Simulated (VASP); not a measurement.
# MoS2 in VASP: single point with r2SCAN

Aim: the single point of MoS2 with r2SCAN.

Everything below comes from runs of VASP 6.6.1. Logs are shortened: lines on timing, memory, paths and dates and some standing lists are left out, and cuts for length are marked.

**1. The cell of the first run**

The cell holds a slab with vacuum, 6 atoms: a = 3.184 Å, b = 3.184 Å, c = 21.696 Å, α = 90.00°, β = 90.00°, γ = 120.00°.

**2. Single point, r2SCAN**

The input, POSCAR:

```
MoS2
1.0
    3.1840544949      0.0000000000      0.0000000000
   -1.5920272474      2.7574720796      0.0000000000
    0.0000000000      0.0000000000     21.6955742604
Mo S
2 4
Direct
    0.6666666667      0.3333333333      0.1496969569
    0.3333333333      0.6666666667      0.8503030431
    0.3333333333      0.6666666667      0.2212357847
    0.6666666667      0.3333333333      0.9218760996
    0.3333333333      0.6666666667      0.0781239004
    0.6666666667      0.3333333333      0.7787642153
```

The input, INCAR.step1:

```
  PREC = Accurate
  ENCUT = 520
  ISMEAR = 0
  SIGMA = 0.02
  LREAL = F
  LASPH = T
  NELM = 60
  NBANDS = 35
  GGA = PE
  ALGO = Normal
  EDIFF = 1E-4
  LWAVE = T
  LCHARG = F
```

The input, INCAR.step2:

```
  PREC = Accurate
  ENCUT = 520
  EDIFF = 1E-6
  ISMEAR = 0
  SIGMA = 0.02
  LREAL = F
  LASPH = T
  NELM = 60
  ALGO = Normal
  ISIF = 2
  LWAVE = F
  LCHARG = F
  METAGGA = R2SCAN
  LMIXTAU = T
  NBANDS = 35
  ISTART = 1
```

The input, KPOINTS:

```
regular mesh
0
Gamma
  12 12 2
```

Potentials or basis: VASP PAW PBE potentials, release 64 (Mo_sv, S).

Command:

```
> cat potpaw_PBE.64/Mo_sv/POTCAR potpaw_PBE.64/S/POTCAR > POTCAR
> cp INCAR.step1 INCAR
> mpirun -np 1 vasp_std > vasp.out
> cp INCAR.step2 INCAR
> mpirun -np 1 vasp_std > vasp.out
```

OUTCAR:

```text
PREC = Accurate
   ENCUT = 520
   EDIFF = 1E-6
   ISMEAR = 0
   LREAL = F
   LASPH = T
   NELM = 60
   ISIF = 2
   METAGGA = R2SCAN
   ISTART = 1

 ion  position               nearest neighbor table
   1  0.667  0.333  0.150-   3 2.41   3 2.41   3 2.41   5 2.41   5 2.41   5 2.41
   2  0.333  0.667  0.850-   6 2.41   6 2.41   6 2.41   4 2.41   4 2.41   4 2.41
   3  0.333  0.667  0.221-   1 2.41   1 2.41   1 2.41
   4  0.667  0.333  0.922-   2 2.41   2 2.41   2 2.41
   5  0.333  0.667  0.078-   1 2.41   1 2.41   1 2.41
   6  0.667  0.333  0.779-   2 2.41   2 2.41   2 2.41

  LATTYP: Found a hexagonal cell.
 ALAT       =     3.1840544949
 C/A-ratio  =     6.8138200195

  Lattice vectors:

 A1 = (   3.1840544949,   0.0000000000,   0.0000000000)
 A2 = (  -1.5920272474,   2.7574720796,   0.0000000000)
 A3 = (   0.0000000000,   0.0000000000,  21.6955742604)

Analysis of symmetry for initial positions (statically):
=====================================================================
 Subroutine PRICEL returns:
 Original cell was already a primitive cell.

 Routine SETGRP: Setting up the symmetry group for a
 hexagonal supercell.

 Subroutine GETGRP returns: Found 12 space group operations
 (whereof 12 operations were pure point group operations)
 out of a pool of 24 trial point group operations.

The static configuration has the point symmetry D_3d.

Analysis of symmetry for dynamics (positions and initial velocities):
=====================================================================
 Subroutine PRICEL returns:
 Original cell was already a primitive cell.

 Routine SETGRP: Setting up the symmetry group for a
 hexagonal supercell.

 Subroutine GETGRP returns: Found 12 space group operations
 (whereof 12 operations were pure point group operations)
 out of a pool of 24 trial point group operations.

The dynamic configuration has the point symmetry D_3d.

 Subroutine INISYM returns: Found 12 space group operations
 (whereof 12 operations are pure point group operations),
 and found     1 'primitive' translations

----------------------------------------------------------------------------------------

                                     Primitive cell

  volume of cell :     190.4859

  direct lattice vectors                    reciprocal lattice vectors
     3.184054495  0.000000000  0.000000000     0.314064976  0.181325499  0.000000000
    -1.592027247  2.757472080  0.000000000     0.000000000  0.362650997  0.000000000
     0.000000000  0.000000000 21.695574260     0.000000000  0.000000000  0.046092350

  length of vectors
     3.184054495  3.184054495 21.695574260     0.362650997  0.362650997  0.046092350

  position of ions in fractional coordinates (direct lattice)
     0.666666667  0.333333333  0.149696957
     0.333333333  0.666666667  0.850303043
     0.333333333  0.666666667  0.221235785
     0.666666667  0.333333333  0.921876100
     0.333333333  0.666666667  0.078123900
     0.666666667  0.333333333  0.778764215

  ion indices of the primitive-cell ions
   primitive index   ion index
                 1           1
                 2           2
                 3           3
                 4           4
                 5           5
                 6           6

----------------------------------------------------------------------------------------

 KPOINTS: regular mesh

Automatic generation of k-mesh.
 Grid dimensions read from file:
 generate k-points for:   12   12    2

 Generating k-lattice:

  Cartesian coordinates                     Fractional coordinates (reciprocal lattice)
     0.026172081  0.015110458  0.000000000     0.083333333  0.000000000  0.000000000
     0.000000000  0.030220916  0.000000000     0.000000000  0.083333333  0.000000000
     0.000000000  0.000000000  0.023046175     0.000000000  0.000000000  0.500000000

  Length of vectors
     0.030220916  0.030220916  0.023046175

  Shift w.r.t. Gamma in fractional coordinates (k-lattice)
     0.000000000  0.000000000  0.000000000

 Subroutine IBZKPT returns following result:
 ===========================================

 Found     38 irreducible k-points:

 Following reciprocal coordinates:
            Coordinates               Weight
  0.000000  0.000000  0.000000      1.000000
  0.083333  0.000000  0.000000      6.000000
  0.166667  0.000000  0.000000      6.000000
  0.250000  0.000000  0.000000      6.000000
  0.333333  0.000000  0.000000      6.000000
  0.416667  0.000000  0.000000      6.000000
[... 16 lines left out ...]
  0.250000  0.000000  0.500000      6.000000
  0.333333  0.000000  0.500000      6.000000
 [... further k-points ...]
   k-points           NKPTS =     38   k-points in BZ     NKDIM =     38   number of bands    NBANDS=     35
   number of dos      NEDOS =    301   number of ions     NIONS =      6
   total plane-waves  NPLWV =  93312
   dimension x,y,z NGX =    24 NGY =   24 NGZ =  162
   dimension x,y,z NGXF=    48 NGYF=   48 NGZF=  324
   ions per type =               2   4
   NGX,Y,Z   is equivalent  to a cutoff of  12.53, 12.53, 12.41 a.u.
   NGXF,Y,Z  is equivalent  to a cutoff of  25.06, 25.06, 24.83 a.u.
 SYSTEM =  unknown system
   PREC   = accura    normal or accurate (medium, high low for compatibility)
   ISTART =      1    job   : 0-new  1-cont  2-samecut
   ICHARG =      0    charge: 1-file 2-atom 10-const
   ISPIN  =      1    spin polarized calculation?
   LNONCOLLINEAR =      F non collinear calculations
   LSORBIT =      F    spin-orbit coupling
   LASPH  =      T    aspherical Exc in radial PAW
   ENCUT  =  520.0 eV  38.22 Ry    6.18 a.u.   5.92  5.92 40.34*2*pi/ulx,y,z
   NELM   =     60;   NELMIN=  2; NELMDL=  0     # of ELM steps
   EDIFF  = 0.1E-05   stopping-criterion for ELM
   LREAL  =      F    real-space projection
[... 7 lines left out ...]
   TEBEG  =    0.0;   TEEND  =   0.0 temperature during run
   PSTRESS=    0.0 pullay stress
   NELECT =      52.0000    total number of electrons
   NUPDOWN=      -1.0000    fix difference up-down
   EMIN   =  10.00;   EMAX   =-10.00  energy-range for DOS
   EFERMI =   0.00;   METHOD = LEGACY
   ISMEAR =     0;   SIGMA  =   0.02  broadening in eV -4-tet -1-fermi 0-gaus
   EFERMI_NEDOS =   21; number of points for ismear=-14 and -15
   IALGO  =     38    algorithm
   IMIX   =      4    mixing-type and parameters
     AMIX     =   0.40;   BMIX     =  1.00
     AMIX_MAG =   1.60;   BMIX_MAG =  1.00
  volume/ion in A,a.u.               =      31.75       214.24
  Fermi-wavevector in a.u.,A,eV,Ry     =   1.061993  2.006876 15.345049  1.127829
  Thomas-Fermi vector in A             =   2.197428
   LORBIT       =      0    0 simple, 1 ext, 2 COOP (PROOUT), +10 PAW based schemes
   METAGGA = R2SCAN    functional components
   LHFCALC =     F    Hartree Fock is set to
   AEXX    =    0.0000 exact exchange contribution
   IVDW    =     0    specifies the selected vdW correction
   LEPSILON=     F    determine dielectric tensor
   LRPA    =     F    only Hartree local field effects (RPA)
 non-spin polarized calculation
 Gauss-broadening in eV      SIGMA  =   0.02
  energy-cutoff  :      520.00
  volume of cell :      190.49
 maximum number of plane-waves:      5168
 NGX is ok and might be reduce to    24

 number of electron      51.9999998 magnetization

 Free energy of the ion-electron system (eV)
  ---------------------------------------------------
  ext. energy  EPLUGINS =         0.00000000
  ---------------------------------------------------
  free energy    TOTEN  =       -90.04365095 eV

  energy without entropy =      -90.04365095  energy(sigma->0) =      -90.04365095

 E-fermi :   1.5590     XC(G=0):  -6.8401

 val. band max:        1.4478219692   @ k =   0.0000   0.0000   0.0000
 cond. band min:       2.8221287281   @ k =   0.3333   0.3333   0.0000
 fundamental gap:      1.3743067589
 Fermi energy:         1.5590380398

 k-point     1 :       0.0000    0.0000    0.0000
  band No.  band energies     occupation
      1     -61.7299      2.00000
      2     -61.7299      2.00000
      3     -35.1420      2.00000
      4     -35.1420      2.00000
      5     -34.9337      2.00000
      6     -34.9337      2.00000
[... 27 lines left out ...]
     34       4.2957      0.00000
     35       7.1007      0.00000

 k-point     2 :       0.0833    0.0000    0.0000
  band No.  band energies     occupation
      1     -61.7271      2.00000
      2     -61.7271      2.00000
      3     -35.1365      2.00000
      4     -35.1365      2.00000
      5     -34.9612      2.00000
      6     -34.9612      2.00000
[... 27 lines left out ...]
     34       4.2155      0.00000
     35       7.2560      0.00000

 k-point     3 :       0.1667    0.0000    0.0000
  band No.  band energies     occupation
      1     -61.7196      2.00000
      2     -61.7196      2.00000
      3     -35.1214      2.00000
      4     -35.1214      2.00000
      5     -35.0355      2.00000
      6     -35.0355      2.00000
[... 27 lines left out ...]
     34       4.6551      0.00000
     35       7.6658      0.00000
[... 723 lines left out ...]
 k-point    23 :       0.2500    0.0000    0.5000
  band No.  band energies     occupation
      1     -61.7092      2.00000
      2     -61.7092      2.00000
      3     -35.1357      2.00000
      4     -35.1357      2.00000
      5     -35.1008      2.00000
      6     -35.1008      2.00000
[... 27 lines left out ...]
     34       5.1194      0.00000
     35       8.2953      0.00000

 k-point    24 :       0.3333    0.0000    0.5000
  band No.  band energies     occupation
      1     -61.6989      2.00000
      2     -61.6989      2.00000
      3     -35.2344      2.00000
      4     -35.2344      2.00000
      5     -35.0801      2.00000
      6     -35.0801      2.00000
[... 27 lines left out ...]
     34       5.4640      0.00000
     35       8.9911      0.00000

 [... further k-points ...]

------------------------ aborting loop because EDIFF is reached ----------------------------------------

  FORCE on cell =-STRESS in cart. coord.  units (eV):
  Direction    XX          YY          ZZ          XY          YZ          ZX
  --------------------------------------------------------------------------------------
  -------------------------------------------------------------------------------------
  Total        0.0409537      0.0409537     -0.0141631      0.0000000      0.0000000     -0.0000000
  in kB        0.3444616      0.3444616     -0.1191258      0.0000000      0.0000000     -0.0000000
  external PRESSURE =       0.1899324 kB  Pullay stress =       0.0000000 kB

 VOLUME and BASIS-vectors are now :
 -----------------------------------------------------------------------------
  energy-cutoff  :      520.00
  volume of cell :      190.49
      direct lattice vectors                 reciprocal lattice vectors
     3.184054495  0.000000000  0.000000000     0.314064976  0.181325499  0.000000000
    -1.592027247  2.757472080  0.000000000     0.000000000  0.362650997  0.000000000
     0.000000000  0.000000000 21.695574260     0.000000000  0.000000000  0.046092350

 POSITION                                       TOTAL-FORCE (eV/Angst)
 -----------------------------------------------------------------------------------
      1.59203      0.91916      3.24776        -0.000000      0.000000      0.000422
     -0.00000      1.83831     18.44781         0.000000      0.000000     -0.000422
     -0.00000      1.83831      4.79984         0.000000     -0.000000      0.006215
      1.59203      0.91916     20.00063         0.000000      0.000000      0.004460
     -0.00000      1.83831      1.69494        -0.000000      0.000000     -0.004460
      1.59203      0.91916     16.89574        -0.000000     -0.000000     -0.006215
 -----------------------------------------------------------------------------------
    total drift:                                0.000000     -0.000000     -0.000000

  FREE ENERGIE OF THE ION-ELECTRON SYSTEM (eV)
  ---------------------------------------------------
  free  energy   TOTEN  =       -90.0436509459 eV

  energy  without entropy=      -90.0436509459  energy(sigma->0) =      -90.04365095
```

Wall time 18 min (1 thread of Intel Xeon 8481C, shared host); peak memory 0.46 GiB.

Results:

```
Free energy            : -90.0437 eV
Largest force          : 0.006 eV/Å
Band gap on the k mesh : 1.37 eV (least direct gap 1.75 eV)
```

Forces on the atoms (eV/Å):
```
Mo   0.000  0.000  0.000
Mo   0.000  0.000  0.000
S    0.000  0.000  0.006
S    0.000  0.000  0.004
S    0.000  0.000 -0.004
S    0.000  0.000 -0.006
```

Caveat: there is no dipole correction, which matters where the two faces differ; the PAW data sets were made with another functional, which shifts forces and pressure a little.
